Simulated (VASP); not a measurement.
# MgAl35N36 (a cell with a defect) in VASP: notebook, part 2 of 4

VASP 6.6.1. The steps go on from the part before.

**3. Single point, PBE, collinear spin**

Contents of INCAR:

```
SYSTEM = MgAl35N36
PREC = Accurate ; ENCUT = 520
EDIFF = 1E-7 ; ISMEAR = -1
SIGMA = 0.01 ; LREAL = Auto
LASPH = .True. ; NELM = 150
ALGO = Normal ; ISIF = 2
LWAVE = .False. ; LCHARG = .True.
ISPIN = 2 ; MAGMOM = 0 0 0 0 0 0 0 0 0 0 0 0 0 0 0 0 0 0 0 0 0 0 0 0 0 0 0 0 0 0 0 0 0 0 0 0.02 0.02 0.01 0.01 0.17 0.04 0.06 0.01 0.01 0.01 0.01 0.01 0.09 0.03 0.01 0.01 0.26 0.04 0.06 0.25 0.17 0.04 0.05 0.02 0.04 0 0.01 0 0.09 0.03 0.01 0.01 0.02 0.02 0.01 0.01 0.02
LORBIT = 11 ; NUPDOWN = 2.0
GGA = PE ; LELF = .True.
LVHAR = .True. ; NELECT = 286.0
NBANDS = 190 ; LUSENCCL = .False.
```

Contents of KPOINTS:

```
Automatic mesh
0
Gamma
  1 1 1
  0.25 0.25 0.25
```

Contents of POSCAR:

```
MgAl35N36
1.0
    9.3892708692      0.0000000866      0.0000000000
   -4.6946355096      8.1313470524      0.0000000000
    0.0000000000      0.0000000000     10.0348065929
Al N Mg
35 36 1
Direct
    0.2222165726      0.1102956936      0.2488912479
    0.1087215950      0.2196671550      0.4999735167
    0.2219786593      0.1103591896      0.7497797646
    0.1104590036      0.2201428796      0.9991191741
    0.2198844018      0.4419668576      0.2476111584
    0.1106364647      0.5566998284      0.5008597372
    0.2188312020      0.4422006155      0.7507100598
    0.1106634624      0.5560140533      0.9989662926
    0.2224315161      0.7774893992      0.2493442053
    0.1113866469      0.8889031700      0.4993931691
    0.2223174949      0.7778779797      0.7498365742
    0.1114022395      0.8886246997      0.9997028635
    0.5564357357      0.1106968680      0.2486265755
    0.4426650689      0.2183650038      0.5011848166
    0.5563808162      0.1110796660      0.7498955453
    0.4435247696      0.2199712906      0.9986757222
    0.5570955029      0.4425639667      0.2458587602
    0.5574400902      0.4423273491      0.7510668275
    0.4444430477      0.5553349292      0.9992799656
    0.5575299244      0.7793996508      0.2477352591
    0.4435967158      0.8894237815      0.5004112149
    0.5578295050      0.7810452095      0.7508557881
    0.4440578264      0.8891291730      0.9991411133
    0.8891887613      0.1108939358      0.2491187085
    0.7782259500      0.2217676480      0.4996908634
    0.8889305511      0.1112119028      0.7497830264
    0.7781075126      0.2219330228      0.9996742003
    0.8890106920      0.4436400433      0.2486412400
    0.7816238522      0.5578666546      0.5010313583
    0.8889258275      0.4436685028      0.7499786850
    0.7795943547      0.5562460748      0.9989741521
    0.8898439778      0.7779667747      0.2490250845
    0.7803234450      0.8912725705      0.5001159296
    0.8897653241      0.7782193580      0.7498354359
    0.7795366525      0.8895215061      0.9991032678
    0.2220794045      0.1111634724      0.4400304609
    0.1110542439      0.2203506270      0.1888559723
    0.2218753490      0.1104950322      0.9397463195
    0.1111282804      0.2214282899      0.6904928949
    0.2048996973      0.4353516537      0.4362080432
    0.1114106558      0.5556788848      0.1892596466
    0.2216174274      0.4438877324      0.9419921223
    0.1113524386      0.5555075396      0.6908481768
    0.2222047409      0.7780085869      0.4403779271
    0.1118474435      0.8883034583      0.1901062776
    0.2223626546      0.7780297277      0.9400775444
    0.1116865864      0.8885639426      0.6897976196
    0.5559573197      0.1112993160      0.4394579909
    0.4442224327      0.2203186961      0.1888606197
    0.5559545880      0.1111461624      0.9400032467
    0.4446007290      0.2214002007      0.6908561538
    0.5655040306      0.4348970199      0.4352908069
    0.4447966889      0.5547400201      0.1920596033
    0.5558637301      0.4440627197      0.9423232959
    0.4449111031      0.5553631070      0.7049245137
    0.5645840537      0.7947457436      0.4365280604
    0.4444961662      0.8885131341      0.1894789698
    0.5560295082      0.7782806192      0.9422082183
    0.4448930419      0.8888608417      0.6906918512
    0.8886554694      0.1112789614      0.4394636330
    0.7783311224      0.2217076020      0.1900097933
    0.8887118908      0.1111689915      0.9397796063
    0.7781614002      0.2219595844      0.6898319494
    0.8889589422      0.4441626695      0.4394960237
    0.7797232143      0.5559151496      0.1892174144
    0.8888666413      0.4440893805      0.9399819800
    0.7786766673      0.5554350719      0.6908337730
    0.8892568628      0.7782118766      0.4400869992
    0.7794260377      0.8887165394      0.1891754405
    0.8894140719      0.7779145146      0.9399756291
    0.7788172144      0.8889727058      0.6906968576
    0.4437939264      0.5557139374      0.4951248844
```

Potentials or basis: VASP PAW PBE potentials, release 64 (Al, N, Mg).

On the command line:

```
$ cat potpaw_PBE.64/Al/POTCAR potpaw_PBE.64/N/POTCAR potpaw_PBE.64/Mg/POTCAR > POTCAR
$ mpirun -np 1 vasp_std > vasp.out
```

OUTCAR:

```text
SYSTEM = MgAl35N36
   PREC = Accurate
   ENCUT = 520
   EDIFF = 1E-7
   ISMEAR = -1
   LREAL = Auto
   LASPH = .True.
   NELM = 150
   ISIF = 2
   ISPIN = 2
   LORBIT = 11
   NUPDOWN = 2.0
   GGA = PE
   NELECT = 286.0

 ion  position               nearest neighbor table
   1  0.222  0.110  0.249-  37 1.90  45 1.90  49 1.90  36 1.92  12 3.08   4 3.09  16 3.09  10 3.09
                            14 3.10   2 3.10  32 3.12   5 3.13   9 3.13  24 3.13  17 3.13  13 3.14
   2  0.109  0.220  0.500-  40 1.87  60 1.89  36 1.90  39 1.91  26 3.08  33 3.08  24 3.09   3 3.09
                             7 3.10   1 3.10   5 3.11  25 3.11  10 3.12  14 3.14  72 3.15   6 3.16
   3  0.222  0.110  0.750-  39 1.90  47 1.90  51 1.90  38 1.91  14 3.07  16 3.08   4 3.08  12 3.09
                            10 3.09   2 3.09  34 3.12  11 3.12   7 3.13  26 3.13  18 3.13  15 3.14
   4  0.110  0.220  0.999-  38 1.89  62 1.90  37 1.90  42 1.91   5 3.08   7 3.08   3 3.08  26 3.08
[... 2422 lines left out ...]
      1.55803      4.51870      4.96848         0.141651     -0.072078      0.009445
 -----------------------------------------------------------------------------------
    total drift:                                0.015298     -0.004423      0.027342

  FREE ENERGIE OF THE ION-ELECTRON SYSTEM (eV)
  ---------------------------------------------------
  free  energy   TOTEN  =      -537.2390174692 eV

  energy  without entropy=     -537.2386577252  energy(sigma->0) =     -537.23883760

 total charge

# of ion       s       p       d       tot
------------------------------------------
    1        0.366   0.429   0.000   0.795
    2        0.369   0.438   0.000   0.807
    3        0.367   0.430   0.000   0.797
    4        0.367   0.431   0.000   0.799
    5        0.367   0.431   0.000   0.798
    6        0.369   0.436   0.000   0.805
[... 64 lines left out ...]
   71        1.224   2.620   0.000   3.844
   72        0.191   0.187   0.067   0.445
--------------------------------------------------
tot         57.200 109.278   0.067 166.544

 magnetization (x)

# of ion       s       p       d       tot
------------------------------------------
    1       -0.000  -0.000   0.000  -0.000
    2       -0.001   0.000   0.000  -0.001
    3       -0.000   0.000   0.000   0.000
    4       -0.000   0.001   0.000   0.000
    5       -0.001   0.000   0.000  -0.001
    6       -0.001   0.001   0.000  -0.000
[... 64 lines left out ...]
   71        0.000   0.009   0.000   0.009
   72       -0.004   0.022   0.010   0.027
--------------------------------------------------
tot          0.007   1.398   0.010   1.415
```

OSZICAR:

```text
N       E                     dE             d eps       ncg     rms          rms(c)
DAV:   1     0.123683216571E+04    0.12368E+04   -0.13276E+05  4560   0.136E+03
DAV:   2    -0.481008285327E+03   -0.17178E+04   -0.16549E+04  5680   0.275E+02
[... 13 lines left out ...]
DAV:  16    -0.537239027510E+03   -0.72626E-06   -0.38106E-04  5144   0.442E-02    0.512E-02
DAV:  17    -0.537239023309E+03    0.42009E-05   -0.24668E-05  5320   0.114E-02    0.406E-02
DAV:  18    -0.537239017885E+03    0.54242E-05   -0.33495E-05  5304   0.122E-02    0.197E-02
DAV:  19    -0.537239017378E+03    0.50670E-06   -0.21109E-05  5376   0.949E-03    0.645E-03
DAV:  20    -0.537239017487E+03   -0.10895E-06   -0.12785E-06  5336   0.285E-03    0.526E-03
DAV:  21    -0.537239017469E+03    0.18064E-07   -0.21922E-07  3592   0.128E-03
   1 F= -.53723902E+03 E0= -.53723884E+03  d E =-.359744E-03  mag=     2.0000
```

stdout:

```text
Offloading initialized ...    1 GPUs detected
 POSCAR found type information on POSCAR AlN Mg
 POSCAR found :  3 types and      72 ions
 scaLAPACK will be used selectively (only on CPU)
 LDA part: xc-table for (Slater+PW92), standard interpolation
 POSCAR, INCAR and KPOINTS ok, starting setup
 FFT: planning ... GRIDC
 FFT: planning ... GRID_SOFT
 FFT: planning ... GRID
 WAVECAR not read
 entering main loop
 the old and the new charge density differ
 old charge density:   287.00000 new  286.00000
    0.503E+01
```

It took 11 min on 1 × NVIDIA H100 80GB with 1 thread of AMD EPYC 7R13 (Zen 3), shared host; peak memory 2.4 GiB.

What came out:

| Quantity | Value |
| --- | --- |
| Free energy | -537.2390 eV |
| Largest force | 0.180 eV/Å |
| Net moment | 2.00 μB per cell |
| Site moments | Al -0.00, +0.00 (each value once); N +0.01, +0.02, +0.16, +0.03, +0.05, +0.07, +0.20, +0.22, +0.00 (each value once); Mg +0.03 μB |
| Valence electrons inside the program's atomic spheres | Al 0.80, 0.81, 0.79 (each value once); N 3.84, 3.85, 3.82, 3.83, 3.80, 3.79 (each value once); Mg 0.45 |

Forces in eV/Å, atoms in the order of the input:
```
Al   0.069 -0.018  0.025
Al   0.147 -0.022  0.090
Al   0.023 -0.020 -0.015
Al  -0.041  0.038 -0.046
Al  -0.011  0.082 -0.056
Al  -0.094 -0.032 -0.043
Al   0.030  0.008  0.011
Al  -0.014  0.033  0.023
Al   0.039 -0.016 -0.030
Al  -0.037  0.028  0.002
Al   0.037  0.002  0.018
Al  -0.012 -0.003 -0.002
Al  -0.010  0.008  0.033
Al   0.028  0.126 -0.092
Al   0.016 -0.018  0.002
Al  -0.016  0.047  0.015
Al   0.040 -0.002  0.100
Al   0.033  0.020 -0.026
Al  -0.009  0.002  0.004
Al  -0.040  0.006 -0.041
Al  -0.036  0.107  0.023
Al   0.007  0.009 -0.003
Al  -0.047  0.036  0.018
Al  -0.025 -0.013 -0.071
Al  -0.130  0.091 -0.005
Al   0.017 -0.012  0.021
Al  -0.038  0.022  0.005
Al   0.044  0.002  0.042
Al  -0.026 -0.124 -0.054
Al   0.013  0.008 -0.015
Al  -0.007  0.011 -0.006
Al   0.049 -0.051  0.012
Al   0.103 -0.120  0.085
Al   0.050 -0.042  0.003
Al   0.003  0.001 -0.007
N   -0.007 -0.039  0.005
N   -0.037  0.009  0.049
N    0.040 -0.024  0.014
N   -0.045  0.009 -0.022
N   -0.039  0.022 -0.015
N   -0.024 -0.005  0.000
N    0.038 -0.026  0.007
N   -0.029  0.003 -0.001
N    0.061 -0.044 -0.012
N   -0.057  0.030 -0.002
N    0.026 -0.042 -0.013
N   -0.052  0.021 -0.003
N    0.057 -0.070  0.010
N   -0.049 -0.001 -0.011
N    0.053 -0.039 -0.014
N   -0.036  0.003  0.028
N   -0.057 -0.008  0.079
N   -0.047  0.025  0.007
N    0.031 -0.034 -0.003
N   -0.013 -0.027 -0.014
N   -0.024  0.012 -0.055
N   -0.030  0.000 -0.010
N    0.040 -0.035 -0.015
N   -0.040  0.001 -0.004
N    0.018 -0.008 -0.034
N   -0.011  0.008  0.001
N    0.048 -0.020  0.011
N   -0.015  0.007 -0.002
N    0.046 -0.006  0.020
N   -0.061  0.029 -0.044
N    0.028 -0.031 -0.001
N   -0.041  0.037  0.027
N    0.005  0.043  0.008
N   -0.040  0.042  0.013
N    0.023 -0.002  0.000
N   -0.056  0.035 -0.036
Mg   0.142 -0.072  0.009
```

Caveat: the k points lie up to 0.39 Å⁻¹ apart; the cell carries a net charge on a neutralising background, which shifts energy and pressure; the total moment is fixed, so each spin has its own Fermi level and the state may be an excited one.

(Continued in part 3 of 4.)
